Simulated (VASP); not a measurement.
# SnO (P4/nmm) in VASP: notebook

The runs below take SnO through single point, with PBE.

All numbers are computed with VASP 6.6.1; they aren't measurements. Logs are shortened: lines on timing, memory, paths and dates and some standing lists are left out, and cuts for length are marked.

### 1 The cell of the first run

The structure is tetragonal, space group P4/nmm (No. 129). The conventional cell has a = 3.867 Å, b = 3.867 Å, c = 5.072 Å, α = 90.00°, β = 90.00°, γ = 90.00°. Sn (site symmetry 4mm) has 4 O at 2.25 Å within 3.0 Å. O (site symmetry -4m2) has 4 Sn at 2.25 Å and 4 O at 2.73 Å within 3.0 Å.

### 2 Single point, PBE

INCAR

```
SYSTEM = SnO
  ALGO = Normal
  EDIFF = 1E-7
  ENCUT = 520
  GGA = PE
  ISIF = 2
  ISMEAR = 0
  LASPH = .True.
  LCHARG = .True.
  LELF = .True.
  LREAL = .False.
  LVHAR = .True.
  LWAVE = .False.
  NBANDS = 28
  NELM = 60
  PREC = Accurate
  SIGMA = 0.05
```

KPOINTS

```
k-points
0
Gamma
  10 10 8
  0 0 0
```

POSCAR

```
SnO
1.0
    3.8671579472      0.0000000000      0.0000000000
    0.0000000000      3.8671579472      0.0000000000
    0.0000000000      0.0000000000      5.0719346970
Sn O
2 2
Direct
    0.0000000000      0.5000000000      0.2284856918
    0.5000000000      0.0000000000      0.7715143082
    0.0000000000      0.0000000000      0.0000000000
    0.5000000000      0.5000000000      0.0000000000
```

Potentials or basis: VASP PAW PBE potentials, release 64 (Sn_d, O).

Started as:

```bash
$ cat potpaw_PBE.64/Sn_d/POTCAR potpaw_PBE.64/O/POTCAR > POTCAR
$ mpirun -np 1 vasp_std > vasp.out
```

OUTCAR:

```text
SYSTEM = SnO
   EDIFF = 1E-7
   ENCUT = 520
   GGA = PE
   ISIF = 2
   ISMEAR = 0
   LASPH = .True.
   LREAL = .False.
   NELM = 60
   PREC = Accurate

 ion  position               nearest neighbor table
   1  0.000  0.500  0.228-   3 2.25   4 2.25   3 2.25   4 2.25   2 3.58   2 3.58   2 3.58   2 3.58

   2  0.500  0.000  0.772-   3 2.25   4 2.25   4 2.25   3 2.25   1 3.58   1 3.58   1 3.58   1 3.58

   3  0.000  0.000  0.000-   1 2.25   2 2.25   1 2.25   2 2.25
   4  0.500  0.500  0.000-   1 2.25   2 2.25   2 2.25   1 2.25

  LATTYP: Found a simple tetragonal cell.
 ALAT       =     3.8671579472
 C/A-ratio  =     1.3115406110

  Lattice vectors:

 A1 = (   3.8671579472,   0.0000000000,   0.0000000000)
 A2 = (   0.0000000000,   3.8671579472,   0.0000000000)
 A3 = (   0.0000000000,   0.0000000000,   5.0719346970)

Analysis of symmetry for initial positions (statically):
=====================================================================
 Subroutine PRICEL returns:
 Original cell was already a primitive cell.

 Routine SETGRP: Setting up the symmetry group for a
 simple tetragonal supercell.

 Subroutine GETGRP returns: Found 16 space group operations
 (whereof  8 operations were pure point group operations)
 out of a pool of 16 trial point group operations.

The static configuration has the point symmetry D_2d.
 The point group associated with its full space group is D_4h.

Analysis of symmetry for dynamics (positions and initial velocities):
=====================================================================
 Subroutine PRICEL returns:
 Original cell was already a primitive cell.

 Routine SETGRP: Setting up the symmetry group for a
 simple tetragonal supercell.

 Subroutine GETGRP returns: Found 16 space group operations
 (whereof  8 operations were pure point group operations)
 out of a pool of 16 trial point group operations.

The dynamic configuration has the point symmetry D_2d.
 The point group associated with its full space group is D_4h.

 Subroutine INISYM returns: Found 16 space group operations
 (whereof  8 operations are pure point group operations),
 and found     1 'primitive' translations

----------------------------------------------------------------------------------------

                                     Primitive cell

  volume of cell :      75.8503

  direct lattice vectors                    reciprocal lattice vectors
     3.867157947  0.000000000  0.000000000     0.258587835  0.000000000  0.000000000
     0.000000000  3.867157947  0.000000000     0.000000000  0.258587835  0.000000000
     0.000000000  0.000000000  5.071934697     0.000000000  0.000000000  0.197163422

  length of vectors
     3.867157947  3.867157947  5.071934697     0.258587835  0.258587835  0.197163422

  position of ions in fractional coordinates (direct lattice)
     0.000000000  0.500000000  0.228485692
     0.500000000  0.000000000  0.771514308
     0.000000000  0.000000000  0.000000000
     0.500000000  0.500000000  0.000000000

  ion indices of the primitive-cell ions
   primitive index   ion index
                 1           1
                 2           2
                 3           3
                 4           4

----------------------------------------------------------------------------------------

 KPOINTS: k-points

Automatic generation of k-mesh.
 Grid dimensions read from file:
 generate k-points for:   10   10    8

 Generating k-lattice:

  Cartesian coordinates                     Fractional coordinates (reciprocal lattice)
     0.025858783  0.000000000  0.000000000     0.100000000  0.000000000  0.000000000
     0.000000000  0.025858783  0.000000000     0.000000000  0.100000000  0.000000000
     0.000000000  0.000000000  0.024645428     0.000000000  0.000000000  0.125000000

  Length of vectors
     0.025858783  0.025858783  0.024645428

  Shift w.r.t. Gamma in fractional coordinates (k-lattice)
     0.000000000  0.000000000  0.000000000

 Subroutine IBZKPT returns following result:
 ===========================================

 Found    105 irreducible k-points:

 Following reciprocal coordinates:
            Coordinates               Weight
  0.000000  0.000000  0.000000      1.000000
  0.100000  0.000000  0.000000      4.000000
  0.200000  0.000000  0.000000      4.000000
  0.300000  0.000000  0.000000      4.000000
  0.400000  0.000000  0.000000      4.000000
  0.500000  0.000000  0.000000      2.000000
[... 16 lines left out ...]
  0.100000  0.000000  0.125000      8.000000
  0.200000  0.000000  0.125000      8.000000
 [... further k-points ...]
   k-points           NKPTS =    105   k-points in BZ     NKDIM =    105   number of bands    NBANDS=     28
   number of dos      NEDOS =    301   number of ions     NIONS =      4
   total plane-waves  NPLWV =  36000
   dimension x,y,z NGX =    30 NGY =   30 NGZ =   40
   dimension x,y,z NGXF=    60 NGYF=   60 NGZF=   80
   ions per type =               2   2
   NGX,Y,Z   is equivalent  to a cutoff of  12.90, 12.90, 13.11 a.u.
   NGXF,Y,Z  is equivalent  to a cutoff of  25.79, 25.79, 26.22 a.u.
 SYSTEM =  SnO
   PREC   = accura    normal or accurate (medium, high low for compatibility)
   ISTART =      0    job   : 0-new  1-cont  2-samecut
   ICHARG =      2    charge: 1-file 2-atom 10-const
   ISPIN  =      1    spin polarized calculation?
   LNONCOLLINEAR =      F non collinear calculations
   LSORBIT =      F    spin-orbit coupling
   LASPH  =      T    aspherical Exc in radial PAW
   ENCUT  =  520.0 eV  38.22 Ry    6.18 a.u.   7.19  7.19  9.43*2*pi/ulx,y,z
   NELM   =     60;   NELMIN=  2; NELMDL= -5     # of ELM steps
   EDIFF  = 0.1E-06   stopping-criterion for ELM
   LREAL  =      F    real-space projection
   EDIFFG = 0.1E-05   stopping-criterion for IOM
   NSW    =      0    number of steps for IOM
   IBRION =     -1    ionic relax: 0-MD 1-quasi-New 2-CG
   NFREE  =      0    steps in history (QN), initial steepest desc. (CG)
   ISIF   =      2    stress and relaxation
   ISYM   =      2    0-nonsym 1-usesym 2-fastsym
   POTIM  = 0.5000    time-step for ionic-motion
   TEBEG  =    0.0;   TEEND  =   0.0 temperature during run
   PSTRESS=    0.0 pullay stress
   NELECT =      40.0000    total number of electrons
   NUPDOWN=      -1.0000    fix difference up-down
   EMIN   =  10.00;   EMAX   =-10.00  energy-range for DOS
   EFERMI =   0.00;   METHOD = LEGACY
   ISMEAR =     0;   SIGMA  =   0.05  broadening in eV -4-tet -1-fermi 0-gaus
   EFERMI_NEDOS =   21; number of points for ismear=-14 and -15
   IALGO  =     38    algorithm
   IMIX   =      4    mixing-type and parameters
     AMIX     =   0.40;   BMIX     =  1.00
     AMIX_MAG =   1.60;   BMIX_MAG =  1.00
  volume/ion in A,a.u.               =      18.96       127.97
  Fermi-wavevector in a.u.,A,eV,Ry     =   1.322642  2.499431 23.801788  1.749382
  Thomas-Fermi vector in A             =   2.452308
   LORBIT       =      0    0 simple, 1 ext, 2 COOP (PROOUT), +10 PAW based schemes
   GGA     = PE    functional components
   LHFCALC =     F    Hartree Fock is set to
   AEXX    =    0.0000 exact exchange contribution
   IVDW    =     0    specifies the selected vdW correction
   LEPSILON=     F    determine dielectric tensor
   LRPA    =     F    only Hartree local field effects (RPA)
 non-spin polarized calculation
 Gauss-broadening in eV      SIGMA  =   0.05
  energy-cutoff  :      520.00
  volume of cell :       75.85
 maximum number of plane-waves:      2064
 NGX is ok and might be reduce to    30

 number of electron      39.9999997 magnetization

 Free energy of the ion-electron system (eV)
  ---------------------------------------------------
  ext. energy  EPLUGINS =         0.00000000
  ---------------------------------------------------
  free energy    TOTEN  =       -22.72581772 eV

  energy without entropy =      -22.72581772  energy(sigma->0) =      -22.72581772

 E-fermi :   6.4184     XC(G=0):  -9.8184

 val. band max:        6.1307437401   @ k =   0.1000   0.0000   0.0000
 cond. band min:       6.6425258798   @ k =   0.5000   0.5000   0.0000
 fundamental gap:      0.5117821397
 Fermi energy:         6.4183608330

 k-point     1 :       0.0000    0.0000    0.0000
  band No.  band energies     occupation
      1     -15.6131      2.00000
      2     -15.2480      2.00000
      3     -15.2428      2.00000
      4     -15.2428      2.00000
      5     -15.2133      2.00000
      6     -15.1987      2.00000
[... 20 lines left out ...]
     27      13.0918      0.00000
     28      13.5988      0.00000

 k-point     2 :       0.1000    0.0000    0.0000
  band No.  band energies     occupation
      1     -15.6080      2.00000
      2     -15.2467      2.00000
      3     -15.2414      2.00000
      4     -15.2411      2.00000
      5     -15.2145      2.00000
      6     -15.1958      2.00000
[... 20 lines left out ...]
     27      13.2731      0.00000
     28      14.3438      0.00000

 k-point     3 :       0.2000    0.0000    0.0000
  band No.  band energies     occupation
      1     -15.5933      2.00000
      2     -15.2754      2.00000
      3     -15.2379      2.00000
      4     -15.2361      2.00000
      5     -15.2175      2.00000
      6     -15.2172      2.00000
[... 20 lines left out ...]
     27      13.4748      0.00000
     28      15.8121      0.00000

 k-point     4 :       0.3000    0.0000    0.0000
  band No.  band energies     occupation
      1     -15.5699      2.00000
      2     -15.3527      2.00000
      3     -15.2335      2.00000
      4     -15.2284      2.00000
      5     -15.2211      2.00000
      6     -15.2128      2.00000
[... 578 lines left out ...]
     27      12.9923      0.00000
     28      13.7068      0.00000

 k-point    23 :       0.1000    0.0000    0.1250
  band No.  band energies     occupation
      1     -15.6068      2.00000
      2     -15.2485      2.00000
      3     -15.2397      2.00000
      4     -15.2386      2.00000
      5     -15.2133      2.00000
      6     -15.1948      2.00000
[... 20 lines left out ...]
     27      13.2381      0.00000
     28      14.3904      0.00000

 k-point    24 :       0.2000    0.0000    0.1250
  band No.  band energies     occupation
      1     -15.5925      2.00000
      2     -15.2783      2.00000
      3     -15.2381      2.00000
      4     -15.2335      2.00000
      5     -15.2180      2.00000
      6     -15.2161      2.00000
[... 20 lines left out ...]
     27      13.5499      0.00000
     28      15.7888      0.00000

 [... further k-points ...]
[... 5 lines left out ...]
  --------------------------------------------------------------------------------------
  -------------------------------------------------------------------------------------
  Total        0.1180400      0.1180400      0.1292303      0.0000000      0.0000000      0.0000000
  in kB        2.4933456      2.4933456      2.7297151      0.0000000      0.0000000      0.0000000
  external PRESSURE =       2.5721354 kB  Pullay stress =       0.0000000 kB

 VOLUME and BASIS-vectors are now :
 -----------------------------------------------------------------------------
  energy-cutoff  :      520.00
  volume of cell :       75.85
      direct lattice vectors                 reciprocal lattice vectors
     3.867157947  0.000000000  0.000000000     0.258587835  0.000000000  0.000000000
     0.000000000  3.867157947  0.000000000     0.000000000  0.258587835  0.000000000
     0.000000000  0.000000000  5.071934697     0.000000000  0.000000000  0.197163422

 POSITION                                       TOTAL-FORCE (eV/Angst)
 -----------------------------------------------------------------------------------
      0.00000      1.93358      1.15886        -0.000000      0.000000      0.088710
      1.93358      0.00000      3.91307         0.000000      0.000000     -0.088710
      0.00000      0.00000      0.00000        -0.000000     -0.000000      0.000000
      1.93358      1.93358      0.00000        -0.000000      0.000000      0.000000
 -----------------------------------------------------------------------------------
    total drift:                                0.000000      0.000000     -0.000000

  FREE ENERGIE OF THE ION-ELECTRON SYSTEM (eV)
  ---------------------------------------------------
  free  energy   TOTEN  =       -22.7258177226 eV

  energy  without entropy=      -22.7258177226  energy(sigma->0) =      -22.72581772
```

Run time: 6.2 min. Hardware: 1 thread of Intel Xeon (Emerald Rapids), shared host; peak memory 0.31 GiB.

Results:

```
Free energy            : -22.7258 eV
Pressure               : 0.3 GPa
Largest force          : 0.089 eV/Å
Band gap on the k mesh : 0.51 eV (least direct gap 1.91 eV)
```

Forces in eV/Å, atoms in the order of the input:
```
Sn   0.000  0.000  0.089
Sn   0.000  0.000 -0.089
O    0.000  0.000  0.000
O    0.000  0.000  0.000
```

Caveat: semilocal functionals underestimate gaps, and a narrow one can read as zero; spin-orbit coupling is left out, which moves the levels of the heavy elements. A k mesh can miss the band edges.

### 3 Single point, PBE

INCAR

```
SYSTEM = SnO
  PREC = Accurate
  ENCUT = 520
  EDIFF = 1E-6
  ISMEAR = 0
  SIGMA = 0.1
  LREAL = .FALSE.
  LASPH = .TRUE.
  NELM = 60
  ALGO = Normal
  ISIF = 2
  LWAVE = .FALSE.
  LCHARG = .FALSE.
  GGA = PE
  NBANDS = 28
```

KPOINTS

```
regular mesh
0
G
  12 12 10
  0 0 0
```

POSCAR is that of step 2.

Potentials or basis: VASP PAW PBE potentials, release 64 (Sn_d, O).

Started as:

```bash
$ cat potpaw_PBE.64/Sn_d/POTCAR potpaw_PBE.64/O/POTCAR > POTCAR
$ mpirun -np 1 vasp_std > vasp.out
```

Wall time 9.9 min (1 thread of Intel Xeon (Emerald Rapids), shared host); peak memory 0.4 GiB.

It converged, with:

```yaml
Free_energy: -22.7258 eV
Pressure: 0.2 GPa
Largest_force: 0.088 eV/Å
Band_gap_on_the_k_mesh: 0.51 eV (least direct gap 1.91 eV)
```

Forces in eV/Å, atoms in the order of the input:
```
Sn   0.000  0.000  0.088
Sn   0.000  0.000 -0.088
O    0.000  0.000  0.000
O    0.000  0.000  0.000
```

Levels at points of the mesh, in eV from the valence-band top:
```
           k point  band 16  band 17  band 18  band 19  band 20  band 21  band 22  band 23  band 24  band 25
(0.00, 0.00, 0.00)    -5.83    -3.16    -2.89    -2.89     0.00     1.90     4.05     4.93     4.93     5.52
(0.50, 0.00, 0.00)    -4.63    -4.48    -4.48    -2.34    -2.34     3.03     3.03     5.68     5.68     5.94
(0.50, 0.50, 0.00)    -4.75    -2.25    -2.25    -1.74    -1.74     0.51     0.51     4.56     4.56     6.79
(0.00, 0.00, 0.50)    -3.41    -3.21    -2.90    -2.90    -1.94     1.72     3.32     3.32     3.76     7.68
(0.50, 0.00, 0.50)    -5.01    -4.45    -4.45    -1.54    -1.54     2.47     2.47     5.57     5.57     6.37
(0.50, 0.50, 0.50)    -5.09    -2.35    -2.35    -2.25    -2.25     2.61     2.61     3.74     3.74     5.51
```

Caveat: semilocal functionals underestimate gaps, and a narrow one can read as zero; spin-orbit coupling is left out, which moves the levels of the heavy elements. As with any semilocal functional, this PBE gap is likely too small.
